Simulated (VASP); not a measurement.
Wanted: the native input for a VASP 6.6.1 run.

```
Task                   : single point
Functional             : PBE
Potentials or basis    : VASP PAW PBE potentials, release 64 (Zr_sv, Al, N)
Cutoff                 : 520 eV
k mesh                 : 12 × 12 × 4
Occupations            : gaussian, width 0.1 eV
Spin                   : no spin polarisation
Dipole correction      : no
Further INCAR settings : ALGO = Normal; EDIFF = 1e-07; NBANDS = 58
```

The structure of Zr5AlN6 lies in POSCAR:

```
Zr5AlN6
1.0
    3.2129147166      0.0000000000      0.0000000000
    0.0000000000      3.2129147166      0.0000000000
    0.0000000000      0.0000000000     13.5703995246
Zr Al N
5 1 6
Direct
    0.0000000000      0.0000000000      0.6630146930
    0.5000000000      0.5000000000      0.8277293391
    0.0000000000      0.0000000000      0.0000000000
    0.5000000000      0.5000000000      0.1722706609
    0.0000000000      0.0000000000      0.3369853070
    0.5000000000      0.5000000000      0.5000000000
    0.0000000000      0.0000000000      0.8331425029
    0.5000000000      0.5000000000      0.0000000000
    0.0000000000      0.0000000000      0.1668574971
    0.5000000000      0.5000000000      0.3514219861
    0.0000000000      0.0000000000      0.5000000000
    0.5000000000      0.5000000000      0.6485780139
```

These files were run (other wordings do the same):

INCAR

```
SYSTEM = Zr5AlN6
  PREC = Accurate
  ENCUT = 520
  EDIFF = 1E-7
  ISMEAR = 0
  SIGMA = 0.1
  LREAL = .FALSE.
  LASPH = .TRUE.
  NELM = 60
  ALGO = Normal
  ISIF = 2
  LWAVE = .FALSE.
  LCHARG = .FALSE.
  GGA = PE
  NBANDS = 58
```

KPOINTS

```
regular mesh
0
G
  12 12 4
  0 0 0
```

Potentials or basis: VASP PAW PBE potentials, release 64 (Zr_sv, Al, N).

Launch:

```bash
$ cat potpaw_PBE.64/Zr_sv/POTCAR potpaw_PBE.64/Al/POTCAR potpaw_PBE.64/N/POTCAR > POTCAR
$ mpirun -np 1 vasp_std > vasp.out
```

It gave:

```json
{"Pressure": "0.2 GPa", "Largest force": "0.010 eV/Å", "Band gap on the k mesh": "zero (an odd number of electrons rules out a gap without spin polarisation)"}
```

Caveat: an odd number of electrons without spin polarisation forces a metal; a magnetic or distorted state may lie lower.

Wall time 15 min on 1 thread of Intel Xeon 8481C, with other jobs on the host, peak memory 0.59 GiB.
